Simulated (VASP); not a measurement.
Crystal: SiC2.

```
C Si
1.0
     2.86318    0.00000    0.00000
    -1.43159    2.47959    0.00000
     0.00000    0.00000    7.01333
C Si
4 2
Direct
  0.00000 0.00000 0.00000
  0.66667 0.33333 0.66667
  0.33333 0.66667 0.33333
  0.66667 0.33333 0.91667
  0.33333 0.66667 0.58333
  0.00000 0.00000 0.25000
```

* Program: VASP 6.6.1
* Task: relaxation of cell and atoms
* Functional: PBE
* Potentials or basis: VASP PAW PBE potentials, release 64 (C, Si)
* Cutoff: 600 eV
* k mesh: 12 × 12 × 4
* Occupations: fermi-dirac, width 0.02 eV
* Spin: no spin polarisation

At the start: pressure 29.4 GPa; volume 8.30 Å³/atom.

Q: Where does the relaxation end?

A: Over 14 steps the energy falls by 207.9 meV/atom and the volume is 9.00 Å³/atom (+8.5 %); space group P3m1 (No. 156, to 0.1 Å) before and after.

Step by step:
```tsv
step	energy change (eV)	largest force (eV/Å)	pressure (GPa)	volume (Å³)
1	0.0000	5.2181	29.41	49.79
2	-0.0436	4.1523	-24.47	61.59
3	-0.9952	2.1341	-4.83	55.15
4	-0.9968	2.0881	-3.91	54.95
5	-1.1700	1.6513	-3.18	55.11
6	-1.2257	0.4263	-4.11	55.06
7	-1.2420	0.2874	2.48	53.51
8	-1.2458	0.1558	0.40	53.97
9	-1.2467	0.1490	-0.13	54.02
10	-1.2470	0.0660	0.05	54.00
11	-1.2471	0.0283	-0.03	54.02
12	-1.2472	0.0112	0.00	54.02
13	-1.2472	0.0069	0.00	54.02
14	-1.2472	0.0037	0.00	54.02
```

Final structure:
```xyz
6
Lattice="2.9409 0.0000 0.0000 -1.4705 2.5469 0.0000 0.0000 0.0000 7.2113" Properties=species:S:1:pos:R:3 pbc="T T T"
C     0.0000    0.0000    7.0643
C     1.4705    0.8490    4.9907
C     0.0000    1.6980    2.4185
C     1.4705    0.8490    6.5326
Si    0.0000    1.6980    4.2922
Si    0.0000    0.0000    1.7440
```

A run of the PBE cell relaxation behind this (6 atoms in its input) took 5.4 min on one MPI rank of Intel Xeon Platinum 8488C (Sapphire Rapids). Launch command: `mpirun -np 1 vasp_std > vasp.out`. The host was shared with other jobs, which can slow a run.
